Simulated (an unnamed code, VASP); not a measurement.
One calculation of MnO2, two programs

File INCAR:

```
  PREC = Accurate
  ENCUT = 700
  EDIFF = 1E-6
  ISMEAR = 0
  SIGMA = 0.1
  LREAL = False
  LASPH = True
  NELM = 200
  ALGO = Normal
  ISIF = 2
  LWAVE = False
  LCHARG = True
  ISPIN = 2
  MAGMOM = 3.46 2.74 2.74 0.13 0 0 0 0 0.13
  LORBIT = 11
  LMAXMIX = 4
  GGA = PE
  IVDW = 12
  LELF = True
  LVHAR = True
  NBANDS = 54
  GGA_COMPAT = False
```

The input KPOINTS:

```
Automatic mesh
0
Gamma
  4 4 4
```

File POSCAR:

```
MnO2
1.0
    2.5828603165     -4.2580213335     -0.0102624880
    2.5828603165      4.2580213335     -0.0102624880
   -1.8161368425      0.0000000000      4.8697628481
Mn O
3 6
Direct
    0.0000000000      0.0000000000      0.0000000000
    0.3345324902      0.6654675098      0.0000000000
    0.6654675098      0.3345324902      0.0000000000
    0.6978116884      0.6978116884      0.2225932211
    0.5917953875      0.9204518493      0.8044929963
    0.9204518493      0.5917953875      0.8044929963
    0.0795481507      0.4082046125      0.1955070037
    0.4082046125      0.0795481507      0.1955070037
    0.3021883116      0.3021883116      0.7774067789
```

Input for the unnamed code:

```yaml
crystal:
  lattice:
    - [2.5828603165, -4.2580213335, -0.010262488]
    - [2.5828603165, 4.2580213335, -0.010262488]
    - [-1.8161368425, 0.0, 4.8697628481]
  atoms:
    - { symbol: Mn, position: [0.0, 0.0, 0.0], spin: 3.46 }
    - { symbol: Mn, position: [0.3345324902, 0.6654675098, 0.0], spin: 2.74 }
    - { symbol: Mn, position: [0.6654675098, 0.3345324902, 0.0], spin: 2.74 }
    - { symbol: O, position: [0.6978116884, 0.6978116884, 0.2225932211], spin: 0.13 }
    - { symbol: O, position: [0.5917953875, 0.9204518493, 0.8044929963] }
    - { symbol: O, position: [0.9204518493, 0.5917953875, 0.8044929963] }
    - { symbol: O, position: [0.0795481507, 0.4082046125, 0.1955070037] }
    - { symbol: O, position: [0.4082046125, 0.0795481507, 0.1955070037] }
    - { symbol: O, position: [0.3021883116, 0.3021883116, 0.7774067789], spin: 0.13 }
basis:
  ecutwfc: 420
kpoints:
  mp_grid: { grid: [4, 4, 4] }
hamiltonian:
  xc: pbe
  dispersion: d3bj
scf:
  occupations: { method: gaussian, width: 0.1 }
  lower_state_search: "off"
output:
  forces: true
  stress: true
  eigenvalues: true
  populations: true
magnetization:
  spin_polarized: true
```

Alike in both runs: task single point; functional PBE; dispersion D3(BJ); k mesh 4 × 4 × 4; occupations gaussian, width 0.1 eV; collinear spin.

|  | VASP | unnamed code |
| --- | --- | --- |
| version | VASP 6.6.1 | unnamed code |
| potentials or method | VASP PAW PBE potentials, release 64 (Mn_sv, O) | scalar-relativistic, plane waves, PAW |
| plane-wave cutoff (eV) | 700 | 420 |
| valence electrons in the cell | 81 | 81 |

The unnamed code gave:

| Quantity | Value |
| --- | --- |
| gap on the k mesh at the Fermi level (eV) | 0.67 |
| least direct gap on the mesh (eV) | 0.82 |
| pressure (GPa) | -6.7 |
| traceless stress, the component that is largest in VASP (GPa) | 4.44 |
| rms of the force components (eV/Å) | 0.668 |
| net moment per atom (μB) | 1.00 |
| size of the moment on the site where the two differ most (μB) | 2.47 |

**Question.** Estimate VASP's values.

**Answer.** gap on the k mesh at the Fermi level (eV): 0.66; least direct gap on the mesh (eV): 0.82; pressure (GPa): -7.2; traceless stress, the component that is largest in VASP (GPa): 4.52; rms of the force components (eV/Å): 0.673; net moment per atom (μB): 1.00; size of the moment on the site where the two differ most (μB): 2.72.

Site moments also hang on the region over which each program counts them. Atom by atom the forces differ by 0.009 eV/Å (rms over components).

Run times:

- unnamed code: 11 s of wall time on 2 threads of an Intel Xeon Platinum 8375C (Ice Lake), started by `dft run input.yaml --threads 2 --pin off --max-ram 5120MiB --backend cpu --events-out ev --progress --plain --runs-dir out`.

Each time is that of a single run on a host shared with other jobs, which can slow it. A run may also have computed things that aren't shown. The unnamed code was a development build.
